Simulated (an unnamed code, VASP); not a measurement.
One calculation of WSe2, two programs

```
CELL_PARAMETERS angstrom
3.24977 0.00000 0.00000
-1.62488 2.81438 0.00000
0.00000 0.00000 12.82187
ATOMIC_POSITIONS crystal
W 0.33333 0.66667 0.25000
W 0.66667 0.33333 0.75000
Se 0.33333 0.66667 0.62000
Se 0.66667 0.33333 0.12000
Se 0.33333 0.66667 0.88000
Se 0.66667 0.33333 0.38000
```

Alike in both runs: functional LDA; k mesh 8 × 8 × 2; occupations fermi-dirac, width 0.1 eV; no spin polarisation.

The unnamed code relaxed the structure, and its values are those at the end. VASP's run is a single point on that final structure, the one shown.

|  | VASP | unnamed code |
| --- | --- | --- |
| version | VASP 6.6.1 | unnamed code |
| potentials or method | VASP PAW LDA potentials, release 64 (W_sv, Se) | PAW with the unnamed code's default frozen-core files, scalar-relativistic |
| plane-wave cutoff (eV) | 520 | 420 |
| valence electrons in the cell | 52 | 92 |

The unnamed code gave:

* pressure (GPa): 0.0
* rms of the force components (eV/Å): 0.000

Which values does VASP return?

Pressure (GPa): 0.8; rms of the force components (eV/Å): 0.048.

LDA's correlation is that of Perdew and Zunger in VASP and of Perdew and Wang (1992) in the unnamed code. VASP's potentials hold 52 valence electrons a cell and the unnamed code's 92, so a difference there can come from the potentials and not from the codes.

Spin-orbit coupling is off throughout.

Time and hardware:

|  | unnamed code | VASP |
| --- | --- | --- |
| wall time | 19 s | not given |
| run on | 2 threads | 1 core |
| processor | Intel Xeon Platinum 8488C (Sapphire Rapids) | Intel Xeon Platinum 8259CL (Skylake/Cascade Lake) |
| launch command | `dft run input.yaml --threads 2 --pin off --max-ram 6144MiB --backend cpu --events-out ev --progress --plain --runs-dir out` | `mpirun -np 1 vasp_std > vasp.out` |

Each run was timed once on a host shared with other jobs, which can slow it. The unnamed code's time covers its whole relaxation, of 6 steps. The unnamed code was a development build. These times show the scale of the cost.
